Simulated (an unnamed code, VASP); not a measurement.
One calculation of RbCl, two programs

Contents of INCAR:

```
SYSTEM = RbCl
PREC = Accurate ; ENCUT = 500
EDIFF = 1E-6 ; ISMEAR = 0
SIGMA = 0.1 ; LREAL = .False.
LASPH = .True. ; NELM = 120
ALGO = Normal ; ISIF = 2
LWAVE = .False. ; LCHARG = .False.
GGA = PS ; NBANDS = 15
GGA_COMPAT = .False.
```

Contents of KPOINTS:

```
Automatic mesh
0
Gamma
  7 7 7
  0 0 0
```

POSCAR

```
RbCl
1.0
    0.0000000000      3.2740000000      3.2740000000
    3.2740000000      0.0000000000      3.2740000000
    3.2740000000      3.2740000000      0.0000000000
Rb Cl
1 1
Direct
    0.0000000000      0.0000000000      0.0000000000
    0.5000000000      0.5000000000      0.5000000000
```

The input input.yaml:

```yaml
crystal:
  lattice:
    - [0.0, 3.274, 3.274]
    - [3.274, 0.0, 3.274]
    - [3.274, 3.274, 0.0]
  atoms:
    - { symbol: Rb, position: [0.0, 0.0, 0.0] }
    - { symbol: Cl, position: [0.5, 0.5, 0.5] }
kpoints:
  mp_grid: { grid: [7, 7, 7] }
scf:
  occupations: { method: gaussian, width: 0.1 }
hamiltonian:
  xc: pbesol
  pseudopotentials: { kind: all_electron, lapw: { basis_error: 0.001 } }
output:
  forces: true
  stress: true
  eigenvalues: true
```

Alike in both runs: task single point; functional PBEsol; k mesh 7 × 7 × 7; occupations gaussian, width 0.1 eV; no spin polarisation.

|  | VASP | unnamed code |
| --- | --- | --- |
| version | VASP 6.6.1 | unnamed code |
| potentials or method | VASP PAW PBE potentials, release 64 (Rb_sv, Cl), cutoff 500 eV | all-electron LAPW, scalar-relativistic |

```tsv
	VASP	unnamed code	unnamed code less VASP
gap on the k mesh at the Fermi level (eV)	4.89	4.89	+0.004
least direct gap on the mesh (eV)	4.89	4.89	+0.004
pressure (GPa)	0.0	0.0	-0.01
```

VASP's potentials were made for PBE, not for PBEsol. The unnamed code ran all-electron here, and VASP with PAW potentials.

Time and hardware:

|  | VASP | unnamed code |
| --- | --- | --- |
| wall time | not given | 2.8 s |
| run on | 1 core | 1 thread |
| processor | AMD EPYC 7R13 | Arm Neoverse V2 |
| launch command | `mpirun -np 1 vasp_std > vasp.out` | `dft run input.yaml --threads 1 --pin off --max-ram 3072MiB --backend cpu --events-out ev --progress --plain --runs-dir out` |

Each run was timed once on a shared host, so it is rough. A run may also have computed things that aren't shown. The unnamed code was a development build. These times show the scale of the cost.
